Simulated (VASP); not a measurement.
# K (Pm-3m) in VASP: elastic constants with PBEsol

Aim: the elastic constants of K with PBEsol.

All numbers are computed with VASP 6.6.1; they aren't measurements. Logs are shortened: lines on timing, memory, paths and dates and some standing lists are left out, and cuts for length are marked.

## 1. The cell of the first run

Symmetry: Pm-3m, No. 221, cubic system. The conventional cell has a = 4.228 Å, b = 4.228 Å, c = 4.228 Å, α = 90.00°, β = 90.00°, γ = 90.00°. K (site symmetry m-3m) has 6 K at 4.23 Å within 5.5 Å.

## 2. Elastic constants, PBEsol

Input file INCAR:

```
SYSTEM = K
ALGO     = Normal         ! electronic algorithm
EDIFF    = 1E-8           ! SCF threshold, eV
ENCUT    = 600            ! plane-wave cutoff, eV
GGA      = PS             ! functional
IBRION   = 6              ! ionic algorithm
ISIF     = 3              ! what is computed and relaxed
ISMEAR   = 1              ! smearing method
LASPH    = .True.         ! aspherical terms in the spheres
LCHARG   = .False.        ! write CHGCAR
LREAL    = .False.        ! projectors in reciprocal space
LWAVE    = .False.        ! write WAVECAR
NBANDS   = 10             ! bands
NELM     = 100            ! most SCF steps
NFREE    = 2            
NSW      = 1              ! ionic steps
POTIM    = 0.015          ! step
PREC     = Accurate       ! precision mode
SIGMA    = 0.1            ! smearing width, eV
```

Input file KPOINTS:

```
k-points
0
Gamma
  10 10 10
  0 0 0
```

Input file POSCAR:

```
K
1.0
    4.2284024345      0.0000000000      0.0000000000
    0.0000000000      4.2284024345      0.0000000000
    0.0000000000      0.0000000000      4.2284024345
K
1
Direct
    0.0000000000      0.0000000000      0.0000000000
```

Potentials or basis: VASP PAW PBE potentials, release 64 (K_sv).

Launch:

```console
> cat potpaw_PBE.64/K_sv/POTCAR > POTCAR
> mpirun -np 1 vasp_std > vasp.out
```

OUTCAR:

```text
SYSTEM = K
   EDIFF = 1E-8
   ENCUT = 600
   GGA = PS
   IBRION = 6
   ISIF = 3
   ISMEAR = 1
   LASPH = .True.
   LREAL = .False.
   NELM = 100
   NFREE = 2
   NSW = 1
   POTIM = 0.015
   PREC = Accurate

 ion  position               nearest neighbor table
   1  0.000  0.000  0.000-

  LATTYP: Found a simple cubic cell.
 ALAT       =     4.2284024345

  Lattice vectors:

 A1 = (   4.2284024345,   0.0000000000,   0.0000000000)
 A2 = (   0.0000000000,   4.2284024345,   0.0000000000)
 A3 = (   0.0000000000,   0.0000000000,   4.2284024345)

Analysis of symmetry for initial positions (statically):
=====================================================================
 Subroutine PRICEL returns:
 Original cell was already a primitive cell.

 Routine SETGRP: Setting up the symmetry group for a
 simple cubic supercell.

 Subroutine GETGRP returns: Found 48 space group operations
 (whereof 48 operations were pure point group operations)
 out of a pool of 48 trial point group operations.

The static configuration has the point symmetry O_h .

Analysis of symmetry for dynamics (positions and initial velocities):
=====================================================================
 Subroutine PRICEL returns:
 Original cell was already a primitive cell.

 Routine SETGRP: Setting up the symmetry group for a
 simple cubic supercell.

 Subroutine GETGRP returns: Found 48 space group operations
 (whereof 48 operations were pure point group operations)
 out of a pool of 48 trial point group operations.

The dynamic configuration has the point symmetry O_h .

 Subroutine INISYM returns: Found 48 space group operations
 (whereof 48 operations are pure point group operations),
 and found     1 'primitive' translations

----------------------------------------------------------------------------------------

                                     Primitive cell

  volume of cell :      75.6012

  direct lattice vectors                    reciprocal lattice vectors
     4.228402435  0.000000000  0.000000000     0.236495938  0.000000000  0.000000000
     0.000000000  4.228402435  0.000000000     0.000000000  0.236495938  0.000000000
     0.000000000  0.000000000  4.228402435     0.000000000  0.000000000  0.236495938

  length of vectors
     4.228402435  4.228402435  4.228402435     0.236495938  0.236495938  0.236495938

  position of ions in fractional coordinates (direct lattice)
     0.000000000  0.000000000  0.000000000

  ion indices of the primitive-cell ions
   primitive index   ion index
                 1           1

----------------------------------------------------------------------------------------

 KPOINTS: k-points

Automatic generation of k-mesh.
 Grid dimensions read from file:
 generate k-points for:   10   10   10

 Generating k-lattice:

  Cartesian coordinates                     Fractional coordinates (reciprocal lattice)
     0.023649594  0.000000000  0.000000000     0.100000000  0.000000000  0.000000000
     0.000000000  0.023649594  0.000000000     0.000000000  0.100000000  0.000000000
     0.000000000  0.000000000  0.023649594     0.000000000  0.000000000  0.100000000

  Length of vectors
     0.023649594  0.023649594  0.023649594

  Shift w.r.t. Gamma in fractional coordinates (k-lattice)
     0.000000000  0.000000000  0.000000000

[... 90 lines left out ...]
--------------------------------------- Ionic step        1  -------------------------------------------

 number of electron       8.9999998 magnetization

 Free energy of the ion-electron system (eV)
  ---------------------------------------------------
  ext. energy  EPLUGINS =         0.00000000
  ---------------------------------------------------
  free energy    TOTEN  =        -1.02577148 eV

  energy without entropy =       -1.02542196  energy(sigma->0) =       -1.02565497

------------------------ aborting loop because EDIFF is reached ----------------------------------------

  FORCE on cell =-STRESS in cart. coord.  units (eV):
  Direction    XX          YY          ZZ          XY          YZ          ZX
  --------------------------------------------------------------------------------------
  -------------------------------------------------------------------------------------
  Total        0.0052488      0.0052488      0.0052488     -0.0000000     -0.0000000      0.0000000
  in kB        0.1112350      0.1112350      0.1112350     -0.0000000     -0.0000000      0.0000000
  external PRESSURE =       0.1112350 kB  Pullay stress =       0.0000000 kB
[... 86 lines left out ...]
  FREE ENERGIE OF THE ION-ELECTRON SYSTEM (eV)
  ---------------------------------------------------
  free  energy   TOTEN  =        -1.0252384093 eV

  energy  without entropy=       -1.0249295811  energy(sigma->0) =       -1.02513547

[... ionic steps 4 to 12 ...]

--------------------------------------- Ionic step       13  -------------------------------------------

 number of electron       8.9999998 magnetization

------------------------ aborting loop because EDIFF is reached ----------------------------------------
[... 65 lines left out ...]
--------------------------------------- Ionic step       15  -------------------------------------------

 number of electron       8.9999999 magnetization

 Free energy of the ion-electron system (eV)
  ---------------------------------------------------
  ext. energy  EPLUGINS =         0.00000000
  ---------------------------------------------------
  free energy    TOTEN  =        -1.02577242 eV

  energy without entropy =       -1.02542291  energy(sigma->0) =       -1.02565592

 E-fermi :  -0.1452     XC(G=0):  -5.6228

 val. band max:       -0.2068935585   @ k =   0.4000   0.2000   0.2000
 cond. band min:      -0.1362811681   @ k =   0.4000   0.3000   0.0000
 fundamental gap:      0.0706123904
 Fermi energy:        -0.1452357828

 k-point     1 :       0.0000    0.0000    0.0000
  band No.  band energies     occupation
      1     -32.3791      2.00000
      2     -15.8751      2.00000
      3     -15.8751      2.00000
      4     -15.8751      2.00000
      5      -2.3268      2.00000
      6       2.6948      0.00000
      7       2.6948      0.00000
      8       6.0888      0.00000
      9       6.0888      0.00000
     10       6.0888      0.00000
[... 287 lines left out ...]
 k-point    24 :       0.3000    0.1000    0.1000
  band No.  band energies     occupation
      1     -32.3746      2.00000
      2     -15.9401      2.00000
      3     -15.8785      2.00000
      4     -15.8777      2.00000
      5      -1.3038      2.00000
      6       1.6811     -0.00000
      7       3.0068      0.00000
      8       4.4464      0.00000
      9       4.5914      0.00000
     10       5.7171      0.00000

 [... further k-points ...]
[... 5 lines left out ...]
  --------------------------------------------------------------------------------------
  -------------------------------------------------------------------------------------
  Total        0.0052504      0.0052504      0.0052504     -0.0000000     -0.0000000      0.0000000
  in kB        0.1112685      0.1112685      0.1112685     -0.0000000     -0.0000000      0.0000000
  external PRESSURE =       0.1112685 kB  Pullay stress =       0.0000000 kB
[... 16 lines left out ...]
  FREE ENERGIE OF THE ION-ELECTRON SYSTEM (eV)
  ---------------------------------------------------
  free  energy   TOTEN  =        -1.0257724243 eV

  energy  without entropy=       -1.0254229054  energy(sigma->0) =       -1.02565592

 INTERNAL STRAIN TENSORS FROM STRAINED CELLS
 ============================================

 INTERNAL STRAIN TENSOR FOR ION    1 for displacements in x,y,z  (eV/Angst):
          X           Y           Z          XY          YZ          ZX
  --------------------------------------------------------------------------------
  x     0.00000     0.00000     0.00000     0.00000     0.00000    -0.00000
  y     0.00000     0.00000     0.00000     0.00000     0.00000     0.00000
  z     0.00000     0.00000     0.00000     0.00000     0.00000     0.00000

 INTERNAL STRAIN TENSORS FROM DISPLACED ATOMS
 ============================================

 INTERNAL STRAIN TENSOR FOR ION    1 for displacements in x,y,z  (eV/Angst):
          X           Y           Z          XY          YZ          ZX
  --------------------------------------------------------------------------------
  x     0.00000     0.00000     0.00000     0.00000     0.00000     0.00000
  y     0.00000     0.00000     0.00000     0.00000     0.00000     0.00000
  z     0.00000     0.00000     0.00000     0.00000     0.00000     0.00000

 Eigenvectors and eigenvalues of the dynamical matrix
 ----------------------------------------------------

   1 f/i=    0.000000 THz     0.000000 2PiTHz    0.000000 cm-1     0.000000 meV
             X         Y         Z           dx          dy          dz
      0.000000  0.000000  0.000000     1.000000    0.000000    0.000000

   2 f/i=    0.000000 THz     0.000000 2PiTHz    0.000000 cm-1     0.000000 meV
             X         Y         Z           dx          dy          dz
      0.000000  0.000000  0.000000     0.000000    1.000000    0.000000

   3 f/i=    0.000000 THz     0.000000 2PiTHz    0.000000 cm-1     0.000000 meV
             X         Y         Z           dx          dy          dz
      0.000000  0.000000  0.000000     0.000000    0.000000    1.000000

--------------------------------------------------------------------------------------------------------

 ELASTIC MODULI CONTR FROM IONIC RELAXATION (kBar)
 Direction    XX          YY          ZZ          XY          YZ          ZX
 --------------------------------------------------------------------------------
 XX           0.0000      0.0000      0.0000      0.0000      0.0000      0.0000
 YY           0.0000      0.0000      0.0000      0.0000      0.0000      0.0000
 ZZ           0.0000      0.0000      0.0000      0.0000      0.0000      0.0000
 XY           0.0000      0.0000      0.0000      0.0000      0.0000      0.0000
 YZ           0.0000      0.0000      0.0000      0.0000      0.0000      0.0000
 ZX           0.0000      0.0000      0.0000      0.0000      0.0000      0.0000
 --------------------------------------------------------------------------------

 TOTAL ELASTIC MODULI (kBar)
 Direction    XX          YY          ZZ          XY          YZ          ZX
 --------------------------------------------------------------------------------
 XX          81.6208      3.9846      3.9846     -0.0000     -0.0000      0.0000
 YY           3.9846     81.6208      3.9846     -0.0000      0.0000      0.0000
 ZZ           3.9846      3.9846     81.6208     -0.0000     -0.0000      0.0000
 XY          -0.0000     -0.0000     -0.0000    -17.9896      0.0000      0.0000
 YZ          -0.0000      0.0000     -0.0000      0.0000    -17.9896      0.0000
 ZX           0.0000      0.0000      0.0000      0.0000      0.0000    -17.9896
 --------------------------------------------------------------------------------
```

It took 9.2 min on 1 thread of Intel Xeon 6975P-C (Granite Rapids), shared host; peak memory 0.57 GiB.

Results:

```
Elastic constants C11, C12, C44 : 8, 0, -2 GPa
Voigt bulk modulus              : 3 GPa
```

Elastic tensor in Voigt notation (GPa, in the Cartesian axes of the cell as first typed):
```
 8  0  0  0  0  0
 0  8  0  0  0  0
 0  0  8  0  0  0
 0  0  0 -2  0  0
 0  0  0  0 -2  0
 0  0  0  0  0 -2
```

Clamped-ion elastic tensor (GPa):
```
 8  0  0  0  0  0
 0  8  0  0  0  0
 0  0  8  0  0  0
 0  0  0 -2  0  0
 0  0  0  0 -2  0
 0  0  0  0  0 -2
```

Note on the elastic constants: the cell is under a pressure of 0.01 GPa, the mean of the first three numbers on OUTCAR's first "in kB" line. With IBRION = 6, VASP's tables follow a convention in which the nine constants of the upper-left block (C11, C12, …, C33) lack the cell's pressure, while stability, moduli and sound speeds follow from the slopes of stress against strain, which include it. So 0.01 GPa was added to those nine, and the others, such as C44, are unchanged. The table in the OUTCAR excerpt is as VASP printed it.

Caveat: the elastic tensor has a negative eigenvalue, so either the cell is unstable as it stands or the mesh is too thin; the PAW data sets were made with another functional, which shifts forces and pressure a little.
